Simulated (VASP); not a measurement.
# BN (P6_3/mmc) in VASP: vibrations by perturbation theory with PBE

Aim: the vibrations by perturbation theory of BN with PBE.

Program: VASP 6.6.1. These are calculated values, not measurements. Logs are shortened: lines on timing, memory, paths and dates and some standing lists are left out, and cuts for length are marked.

**1. The cell of the first run**

The structure is hexagonal, space group P6_3/mmc (No. 194). The conventional cell has a = 2.504 Å, b = 2.504 Å, c = 6.661 Å, α = 90.00°, β = 90.00°, γ = 120.00°. B (site symmetry -6m2) has 3 N at 1.45 Å within 1.9 Å. N (site symmetry -6m2) has 3 B at 1.45 Å within 1.9 Å.

**2. Vibrations by perturbation theory, PBE**

Contents of INCAR:

```
ALGO     = Normal         # electronic algorithm
EDIFF    = 1E-8           # SCF threshold, eV
ENCUT    = 600            # plane-wave cutoff, eV
GGA      = PE             # functional
GGA_COMPAT= False        
IBRION   = 8              # ionic algorithm
ISIF     = 2              # what is computed and relaxed
ISMEAR   = 0              # smearing method
LASPH    = True           # aspherical terms in the spheres
LCHARG   = False          # write CHGCAR
LREAL    = False          # projectors in reciprocal space
LWAVE    = False          # write WAVECAR
NBANDS   = 16             # bands
NELM     = 120            # most SCF steps
NSW      = 1              # ionic steps
PREC     = Accurate       # precision mode
SIGMA    = 0.01           # smearing width, eV
```

Contents of KPOINTS:

```
k-points
0
Gamma
  6 6 2
```

Contents of POSCAR:

```
BN
1.0
    2.5040000000      0.0000000000      0.0000000000
   -1.2520000000      2.1685276111      0.0000000000
    0.0000000000      0.0000000000      6.6610000000
B N
2 2
Direct
    0.3333333333      0.6666666667      0.2500000000
    0.6666666667      0.3333333333      0.7500000000
    0.6666666667      0.3333333333      0.2500000000
    0.3333333333      0.6666666667      0.7500000000
```

Potentials or basis: VASP PAW PBE potentials, release 64 (B, N).

The run is started by

```console
$ cat potpaw_PBE.64/B/POTCAR potpaw_PBE.64/N/POTCAR > POTCAR
$ mpirun -np 1 vasp_std > vasp.out
```

OUTCAR:

```text
EDIFF = 1E-8
   ENCUT = 600
   GGA = PE
   IBRION = 8
   ISIF = 2
   ISMEAR = 0
   LASPH = True
   LREAL = False
   NELM = 120
   NSW = 1
   PREC = Accurate

 ion  position               nearest neighbor table
   1  0.333  0.667  0.250-   3 1.45   3 1.45   3 1.45
   2  0.667  0.333  0.750-   4 1.45   4 1.45   4 1.45
   3  0.667  0.333  0.250-   1 1.45   1 1.45   1 1.45
   4  0.333  0.667  0.750-   2 1.45   2 1.45   2 1.45

  LATTYP: Found a hexagonal cell.
 ALAT       =     2.5040000000
 C/A-ratio  =     2.6601437700

  Lattice vectors:

 A1 = (   2.5040000000,   0.0000000000,   0.0000000000)
 A2 = (  -1.2520000000,   2.1685276111,   0.0000000000)
 A3 = (   0.0000000000,   0.0000000000,   6.6610000000)

Analysis of symmetry for initial positions (statically):
=====================================================================
 Subroutine PRICEL returns:
 Original cell was already a primitive cell.

 Routine SETGRP: Setting up the symmetry group for a
 hexagonal supercell.

 Subroutine GETGRP returns: Found 24 space group operations
 (whereof 12 operations were pure point group operations)
 out of a pool of 24 trial point group operations.

The static configuration has the point symmetry D_3d.
 The point group associated with its full space group is D_6h.

Analysis of symmetry for dynamics (positions and initial velocities):
=====================================================================
 Subroutine PRICEL returns:
 Original cell was already a primitive cell.

 Routine SETGRP: Setting up the symmetry group for a
 hexagonal supercell.

 Subroutine GETGRP returns: Found 24 space group operations
 (whereof 12 operations were pure point group operations)
 out of a pool of 24 trial point group operations.

The dynamic configuration has the point symmetry D_3d.
 The point group associated with its full space group is D_6h.
[... 446 lines left out ...]
  free  energy   TOTEN  =       -35.1599095627 eV

  energy  without entropy=      -35.1599095627  energy(sigma->0) =      -35.15990956

[... ionic steps 2 to 9 ...]

--------------------------------------- Ionic step       10  -------------------------------------------

------------------------ aborting loop because EDIFF is reached ----------------------------------------

[... ionic steps 11 to 11 ...]

--------------------------------------- Ionic step       12  -------------------------------------------

 Free energy of the ion-electron system (eV)
  ---------------------------------------------------
  ---------------------------------------------------
  free energy    TOTEN  =        -0.26965034 eV

  energy without entropy =       -0.26965034

------------------------ aborting loop because EDIFF is reached ----------------------------------------

 INTERNAL STRAIN TENSOR  FOR ION    3  DIRECTION 3   (eV/Angst):
 -----------------------------------------------------------------------------
    -0.00134 -0.00000  0.00000
     0.00000 -0.00134  0.00000
    -0.00000 -0.00000  0.00279

 INTERNAL STRAIN TENSOR FOR ION    4 for displacements in x,y,z  (eV/Angst):
          X           Y           Z          XY          YZ          ZX
  --------------------------------------------------------------------------------
  x     0.00000     0.00000     0.00000   -12.51441     0.00000     0.00000
  y   -12.51441    12.51441     0.00000     0.00000     0.00000     0.00000
  z     0.00000    -0.00000     0.00000     0.00000     0.00000     0.00000

 SECOND DERIVATIVES (NOT SYMMETRIZED)
 ------------------------------------
               1X          1Y          1Z          2X          2Y          2Z          3X          3Y          3Z          4X          4Y          4Z
  1X   -41.378993    0.000000    0.000000   -0.000347   -0.000000    0.000000   41.364405    0.000000    0.000000    0.014934    0.000000    0.000000
  1Y     0.000000  -41.378993    0.000000    0.000000   -0.000347    0.000000    0.000000   41.364405    0.000000   -0.000000    0.014934    0.000000
  1Z     0.000000    0.000000  -13.429205    0.000000    0.000000    0.942611    0.000000    0.000000   13.241377    0.000000    0.000000   -0.754783
  2X    -0.000347   -0.000000    0.000000  -41.378993    0.000000    0.000000    0.014934    0.000000    0.000000   41.364405    0.000000    0.000000
  2Y     0.000000   -0.000347    0.000000    0.000000  -41.378993    0.000000   -0.000000    0.014934    0.000000    0.000000   41.364405    0.000000
  2Z     0.000000    0.000000    0.942611    0.000000    0.000000  -13.429205    0.000000    0.000000   -0.754783    0.000000    0.000000   13.241377
  3X    41.348078    0.000000    0.000000    0.011937    0.000000    0.000000  -41.422185    0.000000    0.000000    0.062170    0.000000    0.000000
  3Y     0.000000   41.348078    0.000000    0.000000    0.011937    0.000000    0.000000  -41.422185    0.000000    0.000000    0.062170    0.000000
  3Z     0.000000    0.000000   13.215406    0.000000    0.000000   -0.723588   -0.000000    0.000000  -13.648845    0.000000    0.000000    1.157027
  4X     0.011937    0.000000    0.000000   41.348078    0.000000    0.000000    0.062170    0.000000    0.000000  -41.422185    0.000000    0.000000
  4Y     0.000000    0.011937    0.000000    0.000000   41.348078    0.000000    0.000000    0.062170    0.000000    0.000000  -41.422185    0.000000
  4Z     0.000000    0.000000   -0.723588    0.000000    0.000000   13.215406    0.000000    0.000000    1.157027   -0.000000    0.000000  -13.648845

 Eigenvectors and eigenvalues of the dynamical matrix
 ----------------------------------------------------

   1 f  =   40.716475 THz   255.829157 2PiTHz 1358.155411 cm-1   168.389734 meV
             X         Y         Z           dx          dy          dz
     -0.000000  1.445685  1.665250     0.000001    0.530938    0.000000
      1.252000  0.722843  4.995750    -0.000001   -0.530938    0.000000
      1.252000  0.722843  1.665250    -0.000001   -0.467017    0.000000
     -0.000000  1.445685  4.995750     0.000001    0.467017   -0.000000
[... 71 lines left out ...]
  12 f/i=    0.004715 THz     0.029623 2PiTHz    0.157266 cm-1     0.019499 meV
             X         Y         Z           dx          dy          dz
     -0.000000  1.445685  1.665250    -0.145555   -0.443412    0.000000
      1.252000  0.722843  4.995750    -0.145555   -0.443412    0.000000
      1.252000  0.722843  1.665250    -0.165682   -0.504726    0.000000
     -0.000000  1.445685  4.995750    -0.165682   -0.504726    0.000000

--------------------------------------------------------------------------------------------------------

 ELASTIC MODULI CONTR FROM IONIC RELAXATION (kBar)
 Direction    XX          YY          ZZ          XY          YZ          ZX
 --------------------------------------------------------------------------------
 XX        -397.6531    397.6531      0.0000     -0.0000     -0.0000     -0.0000
 YY         397.6531   -397.6531     -0.0000      0.0000      0.0000      0.0000
 ZZ           0.0000     -0.0000     -0.0000      0.0000     -0.0000     -0.0000
 XY          -0.0000      0.0000      0.0000   -397.6531     -0.0000     -0.0000
 YZ          -0.0000      0.0000     -0.0000     -0.0000     -0.0000     -0.0000
 ZX          -0.0000      0.0000     -0.0000     -0.0000     -0.0000     -0.0000
 --------------------------------------------------------------------------------
```

OSZICAR:

```text
N       E                     dE             d eps       ncg     rms          rms(c)
DAV:   1     0.588469496546E+02    0.58847E+02   -0.87005E+03   448   0.104E+03
DAV:   2    -0.349530926170E+02   -0.93800E+02   -0.84605E+02   608   0.244E+02
DAV:   3    -0.387007565683E+02   -0.37477E+01   -0.37279E+01   616   0.498E+01
[... 73 lines left out ...]
RMM:   7    -0.269650273128E+00    0.15930E-04   -0.12010E-07   707   0.155E-03    0.163E-04
RMM:   8    -0.269649782251E+00    0.49088E-06    0.14223E-08   771   0.360E-04    0.280E-05
RMM:   9    -0.269650212980E+00   -0.43073E-06   -0.47898E-09   761   0.783E-05    0.147E-05
RMM:  10    -0.269650349801E+00   -0.13682E-06   -0.23865E-09   782   0.579E-05    0.164E-06
RMM:  11    -0.269650334962E+00    0.14839E-07    0.34361E-09   732   0.371E-05    0.741E-07
RMM:  12    -0.269650339253E+00   -0.42907E-08    0.84273E-10   672   0.364E-05    0.866E-08
 Linear response finished
```

stdout:

```text
POSCAR found type information on POSCAR B N
 POSCAR found :  2 types and       4 ions
 scaLAPACK will be used
 LDA part: xc-table for (Slater+PW92), standard interpolation
 POSCAR, INCAR and KPOINTS ok, starting setup
 FFT: planning ... GRIDC
 FFT: planning ... GRID_SOFT
 FFT: planning ... GRID
 WAVECAR not read
 entering main loop
 Linear response reoptimize wavefunctions to high precision
 Linear response DOF=           4
 Linear response progress:
 first order change of Fermi-energy  -0.33473E-04
 force on displaced ion       1 direction 1 : -41.379   0.017   0.000
 Linear response progress:
 first order change of Fermi-energy   0.33719E-06
 force on displaced ion       1 direction 3 :   0.000   0.000 -13.429
 Linear response progress:
 first order change of Fermi-energy   0.30539E-04
 force on displaced ion       3 direction 1 : -41.422   0.028   0.000
 Linear response progress:
 first order change of Fermi-energy   0.82325E-06
 force on displaced ion       3 direction 3 :   0.000   0.000 -13.649
 Linear response finished
```

It took 1.9 min on 1 thread of Intel Xeon (Emerald Rapids), shared host; peak memory 0.22 GiB.

Results:

```
Highest phonon frequency at Γ, LO-TO splitting left out : 1358 cm⁻¹
```

Phonon frequencies in cm⁻¹ (negative: imaginary):
```
              q point                                  frequencies
(0.000, 0.000, 0.000)  0 0 0 44 44 117 746 797 1358 1358 1358 1358
```

Caveat: the k points lie up to 0.48 Å⁻¹ apart; the cell stands under pressure or tension, which shifts response properties.
